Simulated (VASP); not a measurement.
CsSi4Sb2, 7 atoms in the cell. It takes space group P4/mmm (No. 123, tetragonal). Conventional cell: a = 6.212 Å, b = 6.212 Å, c = 4.921 Å, α = 90.00°, β = 90.00°, γ = 90.00°. Cs (site symmetry 4/mmm) has 4 Si at 2.18 Å and 2 Sb at 2.46 Å within 2.9 Å. Within 2.5 Å of Si (site symmetry m2m) lie 1 Si at 1.85 Å and 1 Cs at 2.18 Å. Within 3.3 Å of Sb (site symmetry 4/mmm) lie 2 Cs at 2.46 Å and 8 Si at 3.29 Å. Sb (site symmetry 4/mmm) has 8 Si at 3.24 Å and 4 Cs at 4.39 Å within 4.4 Å. The cell was generated, and may not be a known phase.

```yaml
Program: VASP 6.6.1
Task: relaxation of cell and atoms
Functional: PBE
Potentials_or_basis: VASP PAW PBE potentials, release 64 (Cs_sv, Si, Sb)
Cutoff: 500 eV
k_mesh: 3 × 3 × 3
Occupations: gaussian, width 0.2 eV
Spin: no spin polarisation
Dipole_correction: no
Further_INCAR_settings: ALGO = Normal; EDIFF = 1e-07; IBRION = 2; EDIFFG = -0.08; NSW = 36; ISIF = 3
```

Potentials or basis: VASP PAW PBE potentials, release 64 (Cs_sv, Si, Sb).

Command:

```sh
$ cat potpaw_PBE.64/Cs_sv/POTCAR potpaw_PBE.64/Si/POTCAR potpaw_PBE.64/Sb/POTCAR > POTCAR
$ mpirun -np 1 vasp_std > vasp.out
```

Hardware: 1 thread of Intel Xeon 8481C (shared host).

Problem. Estimate the wall time of this run.

Solution. Run time: 9.5 min on 1 thread of Intel Xeon 8481C, on a shared host, peak memory 0.29 GiB. Counts: scf iterations 253, k points 6, ion steps 15.
